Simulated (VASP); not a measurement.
# CoSi2 (Immm) in VASP: a series of runs

Runs on CoSi2. Level: PBEsol. Tasks: single point.

All numbers are computed with VASP 6.6.1; they aren't measurements. Logs are shortened: lines on timing, memory, paths and dates and some standing lists are left out, and cuts for length are marked.

### Step 1. The cell of the first run

Symmetry: Immm, No. 71, orthorhombic system. The conventional cell has a = 3.728 Å, b = 3.785 Å, c = 5.313 Å, α = 90.00°, β = 90.00°, γ = 90.00°. Co (site symmetry mmm) has 8 Si at 2.29 to 2.31 Å within 3.0 Å. Si (site symmetry mm2) has 4 Co at 2.29 to 2.31 Å and 6 Si at 2.66 Å within 3.0 Å.

### Step 2. Single point, PBEsol (strain +0.0150 x Voigt [0, 0, 0, 1, 0, 0])

File INCAR:

```
SYSTEM = CoSi2
PREC = Accurate ; ENCUT = 520
EDIFF = 1E-7 ; ISMEAR = 0
SIGMA = 0.15 ; LREAL = .False.
LASPH = .True. ; NELM = 100
ALGO = Normal ; ISIF = 2
LWAVE = .False. ; LCHARG = .True.
GGA = PS ; LELF = .True.
LVHAR = .True. ; NBANDS = 16
```

File KPOINTS:

```
Automatic mesh
0
Gamma
  16 16 16
  0 0 0
```

File POSCAR:

```
CoSi2
1.0
    0.0000000000      2.6761758768      2.6761758768
    2.6562539720      0.0199219048      2.6562539720
    2.6562539720      2.6562539720      0.0199219048
Co Si
1 2
Direct
    0.0000000000      0.0000000000      0.0000000000
    0.2500000000      0.2500000000      0.2500000000
    0.7500000000      0.7500000000      0.7500000000
```

Potentials or basis: VASP PAW PBE potentials, release 64 (Co, Si).

Run with:

```bash
$ cat potpaw_PBE.64/Co/POTCAR potpaw_PBE.64/Si/POTCAR > POTCAR
$ mpirun -np 1 vasp_std > vasp.out
```

OUTCAR:

```text
SYSTEM = CoSi2
   PREC = Accurate
   ENCUT = 520
   EDIFF = 1E-7
   ISMEAR = 0
   LREAL = .False.
   LASPH = .True.
   NELM = 100
   ISIF = 2
   GGA = PS

 ion  position               nearest neighbor table
   1  0.000  0.000  0.000-   3 2.29   3 2.29   2 2.29   2 2.29   3 2.31   2 2.31   3 2.31   2 2.31

   2  0.250  0.250  0.250-   1 2.29   1 2.29   1 2.31   1 2.31   3 2.66   3 2.66   3 2.66   3 2.66
                             3 2.66   3 2.66
   3  0.750  0.750  0.750-   1 2.29   1 2.29   1 2.31   1 2.31   2 2.66   2 2.66   2 2.66   2 2.66
                             2 2.66   2 2.66

  LATTYP: Found a body centered orthorhombic cell.
 ALAT       =     3.7283365644
 B/A-ratio  =     1.0151133501
 C/A-ratio  =     1.4249003147

  Lattice vectors:

 A1 = (  -2.6562539720,   2.6562539720,   0.0199219048)
 A2 = (  -2.6562539720,  -2.6562539720,  -0.0199219048)
 A3 = (   2.6562539720,   0.0199219048,   2.6562539720)

Analysis of symmetry for initial positions (statically):
=====================================================================
 Subroutine PRICEL returns:
 Original cell was already a primitive cell.

 Routine SETGRP: Setting up the symmetry group for a
 body centered orthorhombic supercell.

 Subroutine GETGRP returns: Found  8 space group operations
 (whereof  8 operations were pure point group operations)
 out of a pool of  8 trial point group operations.

The static configuration has the point symmetry D_2h.

Analysis of symmetry for dynamics (positions and initial velocities):
=====================================================================
 Subroutine PRICEL returns:
 Original cell was already a primitive cell.

 Routine SETGRP: Setting up the symmetry group for a
 body centered orthorhombic supercell.

 Subroutine GETGRP returns: Found  8 space group operations
 (whereof  8 operations were pure point group operations)
 out of a pool of  8 trial point group operations.

The dynamic configuration has the point symmetry D_2h.

 Subroutine INISYM returns: Found  8 space group operations
 (whereof  8 operations are pure point group operations),
 and found     1 'primitive' translations

----------------------------------------------------------------------------------------

                                     Primitive cell

  volume of cell :      37.4813

  direct lattice vectors                    reciprocal lattice vectors
     0.000000000  2.676175877  2.676175877    -0.188235013  0.186833759  0.186833759
     2.656253972  0.019921905  2.656253972     0.188235013 -0.189657443  0.189657443
     2.656253972  2.656253972  0.019921905     0.188235013  0.189657443 -0.189657443

  length of vectors
     3.784684220  3.756563218  3.756563218     0.324416595  0.327677146  0.327677146

  position of ions in fractional coordinates (direct lattice)
     0.000000000  0.000000000  0.000000000
     0.250000000  0.250000000  0.250000000
     0.750000000  0.750000000  0.750000000

  ion indices of the primitive-cell ions
   primitive index   ion index
                 1           1
                 2           2
                 3           3

----------------------------------------------------------------------------------------

 KPOINTS: Automatic mesh

Automatic generation of k-mesh.
 Grid dimensions read from file:
 generate k-points for:   16   16   16

 Generating k-lattice:

  Cartesian coordinates                     Fractional coordinates (reciprocal lattice)
    -0.011764688  0.011677110  0.011677110     0.062500000  0.000000000 -0.000000000
     0.011764688 -0.011853590  0.011853590     0.000000000  0.062500000 -0.000000000
     0.011764688  0.011853590 -0.011853590     0.000000000  0.000000000  0.062500000

  Length of vectors
     0.020276037  0.020479822  0.020479822

  Shift w.r.t. Gamma in fractional coordinates (k-lattice)
     0.000000000  0.000000000  0.000000000

 Subroutine IBZKPT returns following result:
 ===========================================

 Found    621 irreducible k-points:

 Following reciprocal coordinates:
            Coordinates               Weight
  0.000000  0.000000  0.000000      1.000000
  0.062500  0.000000  0.000000      4.000000
  0.125000  0.000000  0.000000      4.000000
  0.187500  0.000000  0.000000      4.000000
  0.250000  0.000000  0.000000      4.000000
  0.312500  0.000000  0.000000      4.000000
[... 16 lines left out ...]
 -0.187500  0.062500 -0.000000      8.000000
 -0.125000  0.062500 -0.000000      8.000000
 [... further k-points ...]
   k-points           NKPTS =    621   k-points in BZ     NKDIM =    621   number of bands    NBANDS=     16
   number of dos      NEDOS =    301   number of ions     NIONS =      3
   total plane-waves  NPLWV =  21952
   dimension x,y,z NGX =    28 NGY =   28 NGZ =   28
   dimension x,y,z NGXF=    56 NGYF=   56 NGZF=   56
   ions per type =               1   2
   NGX,Y,Z   is equivalent  to a cutoff of  12.30, 12.39, 12.39 a.u.
   NGXF,Y,Z  is equivalent  to a cutoff of  24.60, 24.78, 24.78 a.u.
 SYSTEM =  CoSi2
   PREC   = accura    normal or accurate (medium, high low for compatibility)
   ISTART =      0    job   : 0-new  1-cont  2-samecut
   ICHARG =      2    charge: 1-file 2-atom 10-const
   ISPIN  =      1    spin polarized calculation?
   LNONCOLLINEAR =      F non collinear calculations
   LSORBIT =      F    spin-orbit coupling
   LASPH  =      T    aspherical Exc in radial PAW
   ENCUT  =  520.0 eV  38.22 Ry    6.18 a.u.   7.04  6.98  6.98*2*pi/ulx,y,z
   NELM   =    100;   NELMIN=  2; NELMDL= -5     # of ELM steps
   EDIFF  = 0.1E-06   stopping-criterion for ELM
   LREAL  =      F    real-space projection
   EDIFFG = 0.1E-05   stopping-criterion for IOM
   NSW    =      0    number of steps for IOM
   IBRION =     -1    ionic relax: 0-MD 1-quasi-New 2-CG
   NFREE  =      0    steps in history (QN), initial steepest desc. (CG)
   ISIF   =      2    stress and relaxation
   ISYM   =      2    0-nonsym 1-usesym 2-fastsym
   POTIM  = 0.5000    time-step for ionic-motion
   TEBEG  =    0.0;   TEEND  =   0.0 temperature during run
   PSTRESS=    0.0 pullay stress
   NELECT =      17.0000    total number of electrons
   NUPDOWN=      -1.0000    fix difference up-down
   EMIN   =  10.00;   EMAX   =-10.00  energy-range for DOS
   EFERMI =   0.00;   METHOD = LEGACY
   ISMEAR =     0;   SIGMA  =   0.15  broadening in eV -4-tet -1-fermi 0-gaus
   EFERMI_NEDOS =   21; number of points for ismear=-14 and -15
   IALGO  =     38    algorithm
   IMIX   =      4    mixing-type and parameters
     AMIX     =   0.40;   BMIX     =  1.00
     AMIX_MAG =   1.60;   BMIX_MAG =  1.00
  volume/ion in A,a.u.               =      12.49        84.31
  Fermi-wavevector in a.u.,A,eV,Ry     =   1.257823  2.376942 21.526047  1.582120
  Thomas-Fermi vector in A             =   2.391463
   LORBIT       =      0    0 simple, 1 ext, 2 COOP (PROOUT), +10 PAW based schemes
   GGA     = PS    functional components
   LHFCALC =     F    Hartree Fock is set to
   AEXX    =    0.0000 exact exchange contribution
   IVDW    =     0    specifies the selected vdW correction
   LEPSILON=     F    determine dielectric tensor
   LRPA    =     F    only Hartree local field effects (RPA)
 non-spin polarized calculation
 Gauss-broadening in eV      SIGMA  =   0.15
  energy-cutoff  :      520.00
  volume of cell :       37.48
 maximum number of plane-waves:      1022
   NGX = 15   NGY = 13   NGZ = 13

 number of electron      17.0000004 magnetization

 Free energy of the ion-electron system (eV)
  ---------------------------------------------------
  ext. energy  EPLUGINS =         0.00000000
  ---------------------------------------------------
  free energy    TOTEN  =       -20.98306334 eV

  energy without entropy =      -20.97179693  energy(sigma->0) =      -20.97743014

 E-fermi :  10.3181     XC(G=0): -11.9682

 val. band max:       10.3145863103   @ k =  -0.0625   0.3125   0.1875
 cond. band min:      10.3221694627   @ k =   0.0000   0.3125   0.1250
 fundamental gap:      0.0075831524
 Fermi energy:        10.3180722709

 k-point     1 :       0.0000    0.0000    0.0000
  band No.  band energies     occupation
      1      -2.9802      2.00000
      2       6.1090      2.00000
      3       6.1367      2.00000
      4       6.1662      2.00000
      5       8.3427      2.00000
      6       8.3436      2.00000
[... 8 lines left out ...]
     15      16.0938      0.00000
     16      16.1282      0.00000

 k-point     2 :       0.0625    0.0000    0.0000
  band No.  band energies     occupation
      1      -2.9203      2.00000
      2       5.9723      2.00000
      3       6.1496      2.00000
      4       6.1876      2.00000
      5       8.3241      2.00000
      6       8.3258      2.00000
[... 8 lines left out ...]
     15      15.8677      0.00000
     16      16.0052      0.00000

 k-point     3 :       0.1250    0.0000    0.0000
  band No.  band energies     occupation
      1      -2.7411      2.00000
      2       5.5653      2.00000
      3       6.2096      2.00000
      4       6.2488      2.00000
      5       8.2772      2.00000
      6       8.2810      2.00000
[... 8 lines left out ...]
     15      15.7122      0.00000
     16      16.0361      0.00000

 k-point     4 :       0.1875    0.0000    0.0000
  band No.  band energies     occupation
      1      -2.4447      2.00000
      2       4.9525      2.00000
      3       6.3000      2.00000
      4       6.3400      2.00000
      5       8.2257      2.00000
      6       8.2322      2.00000
[... 8 lines left out ...]
     15      16.2784      0.00000
     16      17.0222      0.00000

 k-point     5 :       0.2500    0.0000    0.0000
  band No.  band energies     occupation
      1      -2.0343      2.00000
      2       4.1913      2.00000
      3       6.4034      2.00000
      4       6.4441      2.00000
      5       8.2035      2.00000
      6       8.2125      2.00000
[... 8 lines left out ...]
     15      17.1556      0.00000
     16      17.9397      0.00000

 k-point     6 :       0.3125    0.0000    0.0000
  band No.  band energies     occupation
      1      -1.5156      2.00000
      2       3.3357      2.00000
      3       6.4975      2.00000
      4       6.5385      2.00000
      5       8.2442      2.00000
      6       8.2552      2.00000
[... 8 lines left out ...]
     15      18.1460      0.00000
     16      18.8645      0.00000

 k-point     7 :       0.3750    0.0000    0.0000
  band No.  band energies     occupation
      1      -0.8973      2.00000
      2       2.4399      2.00000
      3       6.5640      2.00000
      4       6.6048      2.00000
      5       8.3611      2.00000
      6       8.3757      2.00000
[... 8 lines left out ...]
     15      19.2096      0.00000
     16      19.8534      0.00000

 k-point     8 :       0.4375    0.0000    0.0000
  band No.  band energies     occupation
      1      -0.1998      2.00000
      2       1.5608      2.00000
      3       6.5991      2.00000
      4       6.6396      2.00000
      5       8.1953      2.00000
      6       8.5318      2.00000
[... 8 lines left out ...]
     15      20.2662      0.00000
     16      20.8874      0.00000

 k-point     9 :       0.5000    0.0000    0.0000
  band No.  band energies     occupation
      1       0.3648      2.00000
      2       0.9332      2.00000
      3       6.6093      2.00000
      4       6.6496      2.00000
      5       8.1188      2.00000
      6       8.6246      2.00000
[... 8 lines left out ...]
     15      20.8806      0.00000
     16      21.5639      0.00000
[... 172 lines left out ...]
 k-point    19 :      -0.4375    0.0625   -0.0000
  band No.  band energies     occupation
      1       0.0914      2.00000
      2       1.3261      2.00000
      3       6.4994      2.00000
      4       6.6645      2.00000
      5       8.0433      2.00000
      6       8.4434      2.00000
[... 8 lines left out ...]
     15      20.3275      0.00000
     16      21.2083      0.00000

 k-point    20 :      -0.3750    0.0625   -0.0000
  band No.  band energies     occupation
      1      -0.6180      2.00000
      2       2.1752      2.00000
      3       6.4390      2.00000
      4       6.6810      2.00000
      5       8.2123      2.00000
      6       8.2472      2.00000
[... 8 lines left out ...]
     15      19.3087      0.00000
     16      21.0716      0.00000

 k-point    21 :      -0.3125    0.0625   -0.0000
  band No.  band energies     occupation
      1      -1.2656      2.00000
      2       3.0635      2.00000
      3       6.3712      2.00000
      4       6.6513      2.00000
      5       8.0649      2.00000
      6       8.4256      2.00000
[... 8 lines left out ...]
     15      18.3115      0.00000
     16      20.0886      0.00000

 k-point    22 :      -0.2500    0.0625   -0.0000
  band No.  band energies     occupation
      1      -1.8184      2.00000
      2       3.9241      2.00000
      3       6.2985      2.00000
      4       6.5656      2.00000
      5       8.0162      2.00000
      6       8.3582      2.00000
[... 8 lines left out ...]
     15      17.4388      0.00000
     16      19.0219      0.00000

 k-point    23 :      -0.1875    0.0625   -0.0000
  band No.  band energies     occupation
      1      -2.2654      2.00000
      2       4.7018      2.00000
      3       6.2271      2.00000
      4       6.4442      2.00000
      5       8.0582      2.00000
      6       8.3306      2.00000
[... 8 lines left out ...]
     15      16.7080      0.00000
     16      17.9515      0.00000

 k-point    24 :      -0.1250    0.0625   -0.0000
  band No.  band energies     occupation
      1      -2.6002      2.00000
      2       5.3431      2.00000
      3       6.1685      2.00000
      4       6.3218      2.00000
      5       8.1482      2.00000
      6       8.3346      2.00000
[... 8 lines left out ...]
     15      16.3270      0.00000
     16      16.8587      0.00000

 [... further k-points ...]
[... 5 lines left out ...]
  --------------------------------------------------------------------------------------
  -------------------------------------------------------------------------------------
  Total        0.0319622      0.0270344      0.0270344      0.0000000     -0.5589078      0.0000000
  in kB        1.3662594      1.1556138      1.1556138      0.0000000    -23.8911145      0.0000000
  external PRESSURE =       1.2258290 kB  Pullay stress =       0.0000000 kB

 VOLUME and BASIS-vectors are now :
 -----------------------------------------------------------------------------
  energy-cutoff  :      520.00
  volume of cell :       37.48
      direct lattice vectors                 reciprocal lattice vectors
     0.000000000  2.676175877  2.676175877    -0.188235013  0.186833759  0.186833759
     2.656253972  0.019921905  2.656253972     0.188235013 -0.189657443  0.189657443
     2.656253972  2.656253972  0.019921905     0.188235013  0.189657443 -0.189657443

 POSITION                                       TOTAL-FORCE (eV/Angst)
 -----------------------------------------------------------------------------------
      0.00000      0.00000      0.00000         0.000000      0.000000      0.000000
      1.32813      1.33809      1.33809        -0.142501     -0.000000     -0.000000
      3.98438      4.01426      4.01426         0.142501      0.000000      0.000000
 -----------------------------------------------------------------------------------
    total drift:                               -0.000000     -0.000000      0.000000

  FREE ENERGIE OF THE ION-ELECTRON SYSTEM (eV)
  ---------------------------------------------------
  free  energy   TOTEN  =       -20.9830633437 eV

  energy  without entropy=      -20.9717969321  energy(sigma->0) =      -20.97743014
```

It took 2.5 min on 1 thread of Intel Xeon 6975P-C (Granite Rapids), shared host; peak memory 0.45 GiB.

What came out:

```yaml
Free_energy: -20.9831 eV
Pressure: 0.1 GPa
Largest_force: 0.143 eV/Å
Band_gap_on_the_k_mesh: zero (an odd number of electrons rules out a gap without spin polarisation)
```

Forces in eV/Å, atoms in the order of the input:
```
Co   0.000  0.000  0.000
Si  -0.143  0.000  0.000
Si   0.143  0.000  0.000
```

Caveat: the cell differs from its parent crystal (strain +0.0150 x Voigt [0, 0, 0, 1, 0, 0]); the PAW data sets were made with another functional, which shifts forces and pressure a little; an odd number of electrons without spin polarisation forces a metal; a magnetic or distorted state may lie lower. Spin polarisation is off, so any magnetic state and its effect on volume and gap are missing.

### Step 3. Single point, PBEsol (strain +0.0525 x Voigt [0, 0, 0, 1, 0, 0])

File INCAR:

```
SYSTEM = CoSi2
PREC     = Accurate       ! precision mode
ENCUT    = 520            ! plane-wave cutoff, eV
EDIFF    = 1E-6           ! SCF threshold, eV
ISMEAR   = 0              ! smearing method
SIGMA    = 0.15           ! smearing width, eV
LREAL    = .False.        ! projectors in reciprocal space
LASPH    = .True.         ! aspherical terms in the spheres
NELM     = 60             ! most SCF steps
ALGO     = Normal         ! electronic algorithm
ISIF     = 2              ! what is computed and relaxed
LWAVE    = .False.        ! write WAVECAR
LCHARG   = .False.        ! write CHGCAR
GGA      = PS             ! functional
NBANDS   = 16             ! bands
```

File KPOINTS:

```
regular mesh
0
Gamma
  16 16 16
  0 0 0
```

File POSCAR:

```
CoSi2
1.0
    0.0000000000      2.7259806388      2.7259806388
    2.6562539720      0.0697266668      2.6562539720
    2.6562539720      2.6562539720      0.0697266668
Co Si
1 2
Direct
    0.0000000000      0.0000000000      0.0000000000
    0.2500000000      0.2500000000      0.2500000000
    0.7500000000      0.7500000000      0.7500000000
```

Potentials or basis: VASP PAW PBE potentials, release 64 (Co, Si).

Run with:

```bash
$ cat potpaw_PBE.64/Co/POTCAR potpaw_PBE.64/Si/POTCAR > POTCAR
$ mpirun -np 1 vasp_std > vasp.out
```

Wall time 2.5 min (1 thread of Intel Xeon 6975P-C (Granite Rapids), shared host); peak memory 0.46 GiB.

The run converged. Its results:

| Item | Value |
| --- | --- |
| Free energy | -20.9361 eV |
| Pressure | 0.6 GPa |
| Largest force | 0.506 eV/Å |
| Band gap on the k mesh | zero (an odd number of electrons rules out a gap without spin polarisation) |

Forces in eV/Å, atoms in the order of the input:
```
Co   0.000  0.000  0.000
Si  -0.506  0.000  0.000
Si   0.506  0.000  0.000
```

Stress tensor (GPa, compression positive):
```
 0.79  0.00  0.00
 0.00  0.48 -8.28
 0.00 -8.28  0.48
```

Levels at points of the mesh, in eV from the Fermi level:
```tsv
k point	band 7	band 8	band 9	band 10	band 11	band 12
(0.00, 0.00, 0.00)	0.91	3.07	3.29	3.50	3.59	3.81
(0.50, 0.00, 0.00)	-1.69	-0.40	-0.16	3.00	3.59	3.67
(0.00, 0.50, 0.00)	-1.67	-0.72	-0.56	2.53	3.32	3.38
(0.50, 0.50, 0.00)	-2.04	-1.99	-1.39	1.69	2.90	8.55
(0.00, 0.50, 0.50)	-2.00	-1.91	-1.38	1.61	3.01	8.66
```

Caveat: the cell differs from its parent crystal (strain +0.0525 x Voigt [0, 0, 0, 1, 0, 0]); the PAW data sets were made with another functional, which shifts forces and pressure a little; an odd number of electrons without spin polarisation forces a metal; a magnetic or distorted state may lie lower. Spin polarisation is off, so any magnetic state and its effect on volume and gap are missing.
